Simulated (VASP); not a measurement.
## AlGaAs2: single point with r2SCAN

Crystal: AlGaAs2.

```
CELL_PARAMETERS angstrom
-4.01181 0.00000 0.00000
-2.00591 -3.47433 0.00000
0.00000 0.00000 20.65075
ATOMIC_POSITIONS crystal
Al 0.66667 0.66667 0.09862
Al 0.00000 0.00000 0.73300
Al 0.33333 0.33333 0.41581
Ga 0.66667 0.66667 0.57489
Ga 0.00000 0.00000 0.25770
Ga 0.33333 0.33333 0.89208
As 0.66667 0.66667 0.21772
As 0.00000 0.00000 0.85210
As 0.33333 0.33333 0.53491
As 0.66667 0.66667 0.69385
As 0.00000 0.00000 0.37666
As 0.33333 0.33333 0.05947
```

This cell differs from its parent crystal: the distance across one plane changed.

* Program: VASP 6.6.1
* Task: single point
* Functional: r2SCAN
* Potentials or basis: VASP PAW PBE potentials, release 64 (Al, Ga_d, As)
* Cutoff: 550 eV
* k mesh: 8 × 8 × 2
* Occupations: gaussian, width 0.05 eV
* Spin: no spin polarisation
* Dipole correction: no
* Further INCAR settings: ALGO = Normal; EDIFF = 1e-06; NBANDS = 51

```yaml
Pressure: -0.9 GPa
Largest_force: 0.954 eV/Å
Band_gap_on_the_k_mesh: 0.42 eV (least direct gap 0.43 eV)
```

Forces on the atoms (eV/Å):
```
Al   0.000  0.000 -0.551
Al   0.000  0.000 -0.205
Al   0.000  0.000 -0.169
Ga   0.000  0.000 -0.173
Ga   0.000  0.000 -0.184
Ga   0.000  0.000  0.954
As   0.000  0.000  0.194
As   0.000  0.000  0.520
As   0.000  0.000  0.150
As   0.000  0.000  0.186
As   0.000  0.000  0.202
As   0.000  0.000 -0.927
```

Stress tensor (GPa, compression positive):
```
-0.19  0.00  0.00
 0.00 -0.19  0.00
 0.00  0.00 -2.23
```

Levels at points of the mesh, in eV from the valence-band top:
```
           k point  band 36  band 37  band 38  band 39  band 40  band 41  band 42  band 43
(0.00, 0.00, 0.00)    -0.45    -0.34     0.00     0.00     0.43     1.27     1.53     1.91
(0.50, 0.00, 0.00)    -2.01    -1.65    -1.09    -0.91     0.42     1.30     1.84     1.93
(0.00, 0.00, 0.50)    -0.45    -0.45     0.00     0.00     0.75     1.21     1.70     1.86
(0.50, 0.00, 0.50)    -1.94    -1.64    -1.11    -1.09     0.64     1.32     1.80     1.86
```

It took 77 min on 1 thread of Intel Xeon 8259CL, with other jobs on the host, peak memory 0.6 GiB.

Caveat: the cell differs from its parent crystal (the distance across one plane changed); semilocal functionals underestimate gaps, and a narrow one can read as zero; the PAW data sets were made with another functional, which shifts forces and pressure a little. A k mesh can miss the band edges.
